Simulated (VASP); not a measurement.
Write the native input for VASP 6.6.1 that does the following.

```yaml
Task: relaxation of volume and atoms at fixed shape
Functional: PBE
Dispersion: D3(BJ)
Potentials_or_basis: VASP PAW PBE potentials, release 64 (P)
Cutoff: 500 eV
k_mesh: 5 × 5 × 4
Occupations: gaussian, width 0.01 eV
Spin: no spin polarisation
Dipole_correction: no
Further_INCAR_settings: ALGO = Normal; EDIFF = 1e-07; IBRION = 2; EDIFFG = -0.01; NSW = 80; ISIF = 8
```

The structure of P lies in POSCAR:

```
P
1.0
    1.6582000000     -5.2420000000      0.0000000000
    1.6582000000      5.2420000000      0.0000000000
    0.0000000000      0.0000000000      4.3793000000
P
4
Direct
    0.8983800000      0.1016200000      0.0806800000
    0.6016200000      0.3983800000      0.5806800000
    0.1016200000      0.8983800000      0.9193200000
    0.3983800000      0.6016200000      0.4193200000
```

The input as run:

INCAR

```
PREC = Accurate
ENCUT = 500
EDIFF = 1E-7
ISMEAR = 0
SIGMA = 0.01
LREAL = False
LASPH = True
NELM = 120
ALGO = Normal
ISIF = 8
LWAVE = False
LCHARG = False
GGA = PE
IVDW = 12
IBRION = 2
NSW = 80
EDIFFG = -0.01
GGA_COMPAT = False
NELMIN = 4
```

KPOINTS

```
Automatic mesh
0
Gamma
  5 5 4
```

Potentials or basis: VASP PAW PBE potentials, release 64 (P).

Command:

```console
$ cat potpaw_PBE.64/P/POTCAR > POTCAR
$ mpirun -np 1 vasp_std > vasp.out
```

Results of the run:

```yaml
Relaxed_volume: 18.38 Å³/atom
Relaxed_cell: a = 5.434 Å, b = 5.434 Å, c = 4.329 Å, α = 90.00°, β = 90.00°, γ = 144.89°
Space_group_after_relaxing_to_0.1_Å: Cmce (No. 64)
Energy_gained_by_relaxing: 3.3 meV/atom
Ionic_steps: 8
Pressure_after_relaxing: 0.0 GPa
Band_gap_on_the_k_mesh: 0.04 eV
Dispersion_energy_per_atom: -0.381 eV
```

Wall time 110 s on 1 thread of Intel Xeon 8481C, with other jobs on the host, peak memory 0.22 GiB.
